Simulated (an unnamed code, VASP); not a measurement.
**One calculation of Au, two programs**

```
Au
1.0
     2.86261    0.00000    0.00000
    -1.43130    2.47909    0.00000
     0.00000    0.00000   25.34920
Au
5
Direct
  0.83333 0.16667 0.31559
  0.16667 0.83333 0.40780
  0.50000 0.50000 0.50000
  0.83333 0.16667 0.59220
  0.16667 0.83333 0.68441
```

Alike in both runs: task single point; functional LDA; k mesh 13 × 13 × 1; occupations fermi-dirac, width 0.05 eV; no spin polarisation.

|  | VASP | unnamed code |
| --- | --- | --- |
| version | VASP 6.6.1 | unnamed code |
| potentials or method | VASP PAW LDA potentials, release 64 (Au) | PAW with the unnamed code's default frozen-core files, scalar-relativistic |
| plane-wave cutoff (eV) | 520 | 420 |
| valence electrons in the cell | 55 | 95 |

```tsv
	VASP	unnamed code	unnamed code less VASP
rms of the force components (eV/Å)	0.043	0.040	-0.0032
```

LDA's correlation is that of Perdew and Zunger in VASP and of Perdew and Wang (1992) in the unnamed code. Atom by atom the forces differ by 0.008 eV/Å (rms over components). VASP's potentials hold 55 valence electrons a cell and the unnamed code's 95, so a difference there can come from the potentials and not from the codes.

Neither program's run includes spin-orbit coupling.

Run times:

|  | VASP | unnamed code |
| --- | --- | --- |
| wall time | not given | 11 s |
| run on | 1 core | 2 threads |
| processor | AMD EPYC 9R45 (Zen 5) | Arm Neoverse V2 |
| launch command | `mpirun -np 1 vasp_std > vasp.out` | `dft run input.yaml --threads 2 --pin off --max-ram 4096MiB --backend cpu --events-out ev --progress --plain --runs-dir out` |

Each run was timed once on a shared host, so it is rough. A run may also have computed things that aren't shown. The unnamed code was a development build. These times show the scale of the cost.
